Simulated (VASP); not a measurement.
# Al2Cu (Immm) in VASP: further runs, part 2 of 2

VASP 6.6.1. The steps go on from the part before.

## (3) Single point, PBEsol (uniaxial strain along a: +6.0 %)

INCAR

```
  ALGO = Fast
  EDIFF = 1E-7
  ENCUT = 520
  GGA = PS
  ISIF = 2
  ISMEAR = 0
  LASPH = T
  LCHARG = T
  LELF = T
  LREAL = F
  LVHAR = T
  LWAVE = F
  NBANDS = 26
  NELM = 60
  PREC = Accurate
  SIGMA = 0.1
```

KPOINTS

```
k-points
0
Gamma
  10 10 6
```

POSCAR

```
Al2Cu
1.0
    3.0349695467      3.0349695467      0.0000000000
   -2.8202311354      2.8202311354      0.0000000000
    0.0000000000      0.0000000000      5.6404622707
Al Cu
4 2
Direct
    0.5000000000      0.0000000000      0.2528702087
    0.0000000000      0.5000000000      0.2471297913
    0.0000000000      0.5000000000      0.7528702087
    0.5000000000      0.0000000000      0.7471297913
    0.0000000000      0.0000000000      0.5000000000
    0.5000000000      0.5000000000      0.0000000000
```

Potentials or basis: VASP PAW PBE potentials, release 64 (Al, Cu).

Command:

```bash
$ cat potpaw_PBE.64/Al/POTCAR potpaw_PBE.64/Cu/POTCAR > POTCAR
$ mpirun -np 1 vasp_std > vasp.out
```

OUTCAR:

```text
EDIFF = 1E-7
   ENCUT = 520
   GGA = PS
   ISIF = 2
   ISMEAR = 0
   LASPH = T
   LREAL = F
   NELM = 60
   PREC = Accurate

 ion  position               nearest neighbor table
   1  0.500  0.000  0.253-   6 2.45   6 2.45   5 2.56   5 2.56   4 2.79   4 2.85   2 2.93   2 2.93
                             2 2.93   2 2.93
   2  0.000  0.500  0.247-   5 2.45   5 2.45   6 2.56   6 2.56   3 2.79   3 2.85   1 2.93   1 2.93
                             1 2.93   1 2.93
   3  0.000  0.500  0.753-   5 2.45   5 2.45   6 2.56   6 2.56   2 2.79   2 2.85   4 2.93   4 2.93
                             4 2.93   4 2.93
   4  0.500  0.000  0.747-   6 2.45   6 2.45   5 2.56   5 2.56   1 2.79   1 2.85   3 2.93   3 2.93
                             3 2.93   3 2.93
   5  0.000  0.000  0.500-   2 2.45   3 2.45   2 2.45   3 2.45   1 2.56   4 2.56   1 2.56   4 2.56

   6  0.500  0.500  0.000-   1 2.45   4 2.45   1 2.45   4 2.45   3 2.56   2 2.56   2 2.56   3 2.56

  LATTYP: Found a simple orthorhombic cell.
 ALAT       =     3.9884091207
 B/A-ratio  =     1.0761421320
 C/A-ratio  =     1.4142135623

  Lattice vectors:

 A1 = (   2.8202311354,  -2.8202311354,   0.0000000000)
 A2 = (   3.0349695467,   3.0349695467,   0.0000000000)
 A3 = (   0.0000000000,   0.0000000000,   5.6404622707)

Analysis of symmetry for initial positions (statically):
=====================================================================
 Subroutine PRICEL returns following result:

  LATTYP: Found a body centered orthorhombic cell.
 ALAT       =     3.9884091207
 B/A-ratio  =     1.0761421320
 C/A-ratio  =     1.4142135623

  Lattice vectors:

 A1 = (   2.9276003410,   0.1073692056,  -2.8202311353)
 A2 = (  -2.9276003410,  -0.1073692056,  -2.8202311353)
 A3 = (   0.1073692056,   2.9276003410,   2.8202311353)

   2 primitive cells build up your supercell.

 Routine SETGRP: Setting up the symmetry group for a
[... 155 lines left out ...]
  volume/ion in A,a.u.               =      16.09       108.60
  Fermi-wavevector in a.u.,A,eV,Ry     =   1.156041  2.184601 18.183244  1.336431
  Thomas-Fermi vector in A             =   2.292665
   LORBIT       =      0    0 simple, 1 ext, 2 COOP (PROOUT), +10 PAW based schemes
   GGA     = PS    functional components
   LHFCALC =     F    Hartree Fock is set to
   AEXX    =    0.0000 exact exchange contribution
   IVDW    =     0    specifies the selected vdW correction
   LEPSILON=     F    determine dielectric tensor
   LRPA    =     F    only Hartree local field effects (RPA)
 non-spin polarized calculation
 RMM-DIIS sequential band-by-band and
 Gauss-broadening in eV      SIGMA  =   0.10
  energy-cutoff  :      520.00
  volume of cell :       96.56
 maximum number of plane-waves:      2648
 NGX is ok and might be reduce to    32

 number of electron      34.0000026 magnetization

 Free energy of the ion-electron system (eV)
  ---------------------------------------------------
  ext. energy  EPLUGINS =         0.00000000
  ---------------------------------------------------
  free energy    TOTEN  =       -25.86740058 eV

  energy without entropy =      -25.85725928  energy(sigma->0) =      -25.86232993

 E-fermi :   6.8259     XC(G=0): -10.5188

 val. band max:        6.8140513191   @ k =   0.0000   0.2000   0.5000
 cond. band min:       6.8324746704   @ k =   0.1000   0.4000   0.0000
 fundamental gap:      0.0184233513
 Fermi energy:         6.8259360605

 k-point     1 :       0.0000    0.0000    0.0000
  band No.  band energies     occupation
      1      -3.3078      2.00000
      2       1.0242      2.00000
      3       1.0796      2.00000
      4       1.6363      2.00000
      5       2.2793      2.00000
      6       2.3167      2.00000
[... 685 lines left out ...]
     25      15.6489      0.00000
     26      15.6489      0.00000

 [... further k-points ...]

------------------------ aborting loop because EDIFF is reached ----------------------------------------

  FORCE on cell =-STRESS in cart. coord.  units (eV):
  Direction    XX          YY          ZZ          XY          YZ          ZX
  --------------------------------------------------------------------------------------
  -------------------------------------------------------------------------------------
  Total       -2.0064256     -2.0064256      0.1581952     -3.6612353      0.0000000      0.0000000
  in kB      -33.2927679    -33.2927679      2.6249451    -60.7511479      0.0000000      0.0000000
  external PRESSURE =     -21.3201969 kB  Pullay stress =       0.0000000 kB

 VOLUME and BASIS-vectors are now :
 -----------------------------------------------------------------------------
  energy-cutoff  :      520.00
  volume of cell :       96.56
      direct lattice vectors                 reciprocal lattice vectors
     3.034969547  3.034969547  0.000000000     0.164746299  0.164746299  0.000000000
    -2.820231135  2.820231135  0.000000000    -0.177290433  0.177290433  0.000000000
     0.000000000  0.000000000  5.640462271     0.000000000  0.000000000  0.177290433

 POSITION                                       TOTAL-FORCE (eV/Angst)
 -----------------------------------------------------------------------------------
      1.51748      1.51748      1.42630         0.000000     -0.000000      0.155790
     -1.41012      1.41012      1.39393         0.000000     -0.000000     -0.155790
     -1.41012      1.41012      4.24654         0.000000     -0.000000      0.155790
      1.51748      1.51748      4.21416         0.000000     -0.000000     -0.155790
      0.00000      0.00000      2.82023         0.000000     -0.000000      0.000000
      0.10737      2.92760      0.00000        -0.000000      0.000000      0.000000
 -----------------------------------------------------------------------------------
    total drift:                                0.000000     -0.000000     -0.000000

  FREE ENERGIE OF THE ION-ELECTRON SYSTEM (eV)
  ---------------------------------------------------
  free  energy   TOTEN  =       -25.8674005767 eV

  energy  without entropy=      -25.8572592803  energy(sigma->0) =      -25.86232993
```

OSZICAR:

```text
N       E                     dE             d eps       ncg     rms          rms(c)
DAV:   1     0.190435931264E+03    0.19044E+03   -0.13699E+04  7488   0.143E+03
DAV:   2    -0.183431894166E+02   -0.20878E+03   -0.19508E+03  7518   0.281E+02
DAV:   3    -0.306322012619E+02   -0.12289E+02   -0.11629E+02  9742   0.902E+01
DAV:   4    -0.309912286640E+02   -0.35903E+00   -0.35730E+00 10838   0.131E+01
[... 11 lines left out ...]
RMM:  16    -0.258674116621E+02   -0.13220E-04   -0.10725E-04  9726   0.573E-02    0.251E-02
RMM:  17    -0.258674005736E+02    0.11089E-04   -0.19745E-05  9555   0.319E-02    0.190E-02
RMM:  18    -0.258674004891E+02    0.84493E-07   -0.13935E-05  8958   0.347E-02    0.559E-03
RMM:  19    -0.258674005416E+02   -0.52507E-07   -0.32837E-06 10033   0.141E-02    0.355E-03
RMM:  20    -0.258674005767E+02   -0.35156E-07   -0.63636E-07  8189   0.578E-03
   1 F= -.25867401E+02 E0= -.25862330E+02  d E =-.101413E-01
```

stdout:

```text
POSCAR found type information on POSCAR AlCu
 POSCAR found :  2 types and       6 ions
 scaLAPACK will be used
 -----------------------------------------------------------------------------
|                                                                             |
|                                                                             |
|     You enforced a specific xc type in the INCAR file but a different       |
|     I HOPE YOU KNOW WHAT YOU ARE DOING!                                     |
|                                                                             |
 -----------------------------------------------------------------------------

 LDA part: xc-table for (Slater+PW92), standard interpolation
 POSCAR, INCAR and KPOINTS ok, starting setup
 FFT: planning ... GRIDC
 FFT: planning ... GRID_SOFT
 FFT: planning ... GRID
 WAVECAR not read
 entering main loop
```

Wall time 5.1 min (1 thread of Intel Xeon Platinum 8259CL at 2.50GHz (Skylake/Cascade Lake), shared host); peak memory 0.42 GiB.

What came out:

```yaml
Free_energy: -25.8674 eV
Pressure: -2.1 GPa
Largest_force: 0.156 eV/Å
Band_gap_on_the_k_mesh: zero (bands 17 and 18 overlap by 4.09 eV)
```

Forces on the atoms (eV/Å):
```
Al   0.000  0.000  0.156
Al   0.000  0.000 -0.156
Al   0.000  0.000  0.156
Al   0.000  0.000 -0.156
Cu   0.000  0.000  0.000
Cu   0.000  0.000  0.000
```

Stress tensor (GPa, compression positive):
```
-3.33 -6.08  0.00
-6.08 -3.33  0.00
 0.00  0.00  0.26
```

Caveat: the cell differs from its parent crystal (uniaxial strain along a: +6.0 %); the PAW data sets were made with another functional, which shifts forces and pressure a little.

## (4) Single point, PBEsol (uniaxial strain along a: +6.0 %, then relaxed in part)

INCAR

```
SYSTEM = Al2Cu
PREC = Accurate
ENCUT = 520
EDIFF = 1E-7
ISMEAR = 0
SIGMA = 0.1
LREAL = .FALSE.
LASPH = .TRUE.
NELM = 80
ALGO = Fast
ISIF = 2
LWAVE = .FALSE.
LCHARG = .FALSE.
GGA = PS
NBANDS = 26
```

KPOINTS

```
regular mesh
0
G
  10 10 6
  0 0 0
```

POSCAR

```
Al2Cu
1.0
    3.0349695467      3.0349695467      0.0000000000
   -2.8566145699      2.8566145699      0.0000000000
    0.0000000000      0.0000000000      5.6169707535
Al Cu
4 2
Direct
    0.5000000000      0.0000000000      0.2543940085
    0.0000000000      0.5000000000      0.2456059915
    0.0000000000      0.5000000000      0.7543940085
    0.5000000000      0.0000000000      0.7456059915
    0.0000000000      0.0000000000      0.5000000000
    0.5000000000      0.5000000000      0.0000000000
```

Command:

```bash
$ cat potpaw_PBE.64/Al/POTCAR potpaw_PBE.64/Cu/POTCAR > POTCAR
$ mpirun -np 1 vasp_std > vasp.out
```

Wall time 5.7 min (1 thread of Intel Xeon Platinum 8259CL at 2.50GHz (Skylake/Cascade Lake), shared host); peak memory 0.41 GiB.

Results (log left out):

| Item | Value |
| --- | --- |
| Free energy | -25.8816 eV |
| Pressure | -2.9 GPa |
| Largest force | 0.004 eV/Å |
| Band gap on the k mesh | zero (bands 17 and 18 overlap by 3.99 eV) |

Forces in eV/Å, atoms in the order of the input:
```
Al   0.000  0.000  0.004
Al   0.000  0.000 -0.004
Al   0.000  0.000  0.004
Al   0.000  0.000 -0.004
Cu   0.000  0.000  0.000
Cu   0.000  0.000  0.000
```

Stress tensor (GPa, compression positive):
```
-4.51 -4.76  0.00
-4.76 -4.51  0.00
 0.00  0.00  0.21
```

Levels at points of the mesh, in eV from the Fermi level:
| k point | band 13 | band 14 | band 15 | band 16 | band 17 | band 18 | band 19 | band 20 | band 21 | band 22 |
| --- | --- | --- | --- | --- | --- | --- | --- | --- | --- | --- |
| (0.00, 0.00, 0.00) | -3.59 | -2.52 | -1.70 | -0.27 | 1.52 | 2.43 | 2.45 | 2.67 | 2.83 | 3.15 |
| (0.50, 0.00, 0.00) | -2.81 | -2.81 | -2.53 | -2.53 | 0.40 | 0.40 | 2.46 | 2.46 | 4.80 | 4.80 |
| (0.00, 0.50, 0.00) | -2.73 | -2.73 | -2.35 | -2.35 | -0.11 | -0.11 | 1.54 | 1.54 | 4.21 | 4.21 |
| (0.50, 0.50, 0.00) | -3.69 | -3.69 | -1.99 | -1.99 | -1.65 | -1.65 | 0.46 | 0.46 | 1.61 | 1.61 |
| (0.00, 0.00, 0.50) | -0.98 | -0.98 | -0.24 | -0.24 | -0.18 | -0.18 | 0.55 | 0.55 | 2.67 | 2.67 |
| (0.50, 0.00, 0.50) | -3.81 | -3.81 | 0.74 | 0.74 | 0.84 | 0.84 | 2.99 | 2.99 | 3.16 | 3.16 |
| (0.00, 0.50, 0.50) | -3.86 | -3.86 | 0.15 | 0.15 | 0.70 | 0.70 | 2.34 | 2.34 | 2.56 | 2.56 |
| (0.50, 0.50, 0.50) | -3.57 | -3.57 | -3.53 | -3.53 | -2.36 | -2.36 | 4.33 | 4.33 | 4.43 | 4.43 |

Caveat: the cell differs from its parent crystal (uniaxial strain along a: +6.0 %, then relaxed in part); the PAW data sets were made with another functional, which shifts forces and pressure a little.

## (5) The runs side by side

```tsv
cell	further INCAR settings	gap on the mesh (eV)	pressure (GPa)	largest force (eV/Å)
a = 4.211, b = 4.049, c = 5.641 Å, 6 atoms, atomic positions A	ALGO = Fast; EDIFF = 1e-06; NBANDS = 26	none	-1.4	0.01
a = 4.292, b = 3.988, c = 5.640 Å, 6 atoms, atomic positions A	ALGO = Fast; EDIFF = 1e-07; NBANDS = 26	none	-2.1	0.16
a = 4.292, b = 4.040, c = 5.617 Å, 6 atoms, atomic positions B	ALGO = Fast; EDIFF = 1e-07; NBANDS = 26	none	-2.9	-
```

Alike in all rows: task single point; level PBEsol; potentials or basis VASP PAW PBE potentials, release 64 (Al, Cu); no spin polarisation; k mesh 10 × 10 × 6; cutoff (eV) 520; smearing gaussian 0.1 eV.

Caveats: the PAW data sets were made with another functional, which shifts forces and pressure a little.

Total energies depend on the potentials used, so only differences within one code and one set of settings carry meaning.
